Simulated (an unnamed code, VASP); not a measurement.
AlAs in VASP and in the unnamed code

```
Al As
1.0
     4.03816    0.00000    0.00000
    -2.01908    3.49715    0.00000
     0.00000    0.00000   18.41728
Al As
2 2
Direct
  0.33333 0.66667 0.26924
  0.22222 0.44444 0.48798
  0.66667 0.33333 0.24434
  0.55556 0.11111 0.46308
```

Alike in both runs: task single point; functional PBE; dispersion D3(BJ); k mesh 9 × 9 × 1; occupations gaussian, width 0.05 eV; no spin polarisation.

|  | VASP | unnamed code |
| --- | --- | --- |
| version | VASP 6.6.1 | unnamed code |
| potentials or method | VASP PAW PBE potentials, release 64 (Al, As), cutoff 400 eV | scalar-relativistic, plane waves, PAW |
| valence electrons in the cell | 16 | 36 |

The unnamed code gave:

| Item | Value |
| --- | --- |
| gap on the k mesh at the Fermi level (eV) | 0.80 |
| least direct gap on the mesh (eV) | 0.89 |
| rms of the force components (eV/Å) | 0.087 |

Question: What did VASP give for the same quantities?

Answer: gap on the k mesh at the Fermi level (eV): 0.79; least direct gap on the mesh (eV): 0.88; rms of the force components (eV/Å): 0.090.

VASP's potentials hold 16 valence electrons a cell and the unnamed code's 36, so a difference there can come from the potentials and not from the codes.

Cost of the runs:

|  | VASP | unnamed code |
| --- | --- | --- |
| wall time | not given | 18 s |
| run on | 1 core | 1 thread |
| processor | Intel Xeon 6975P-C (Granite Rapids) | Arm Neoverse V2 |
| launch command | `mpirun -np 1 vasp_std > vasp.out` | `dft run input.yaml --threads 1 --pin off --max-ram 3072MiB --backend cpu --events-out ev --progress --plain --runs-dir out` |

Each run was timed once on a host shared with other jobs, which can slow it. A time includes anything else that the run computed. The unnamed code was a development build.
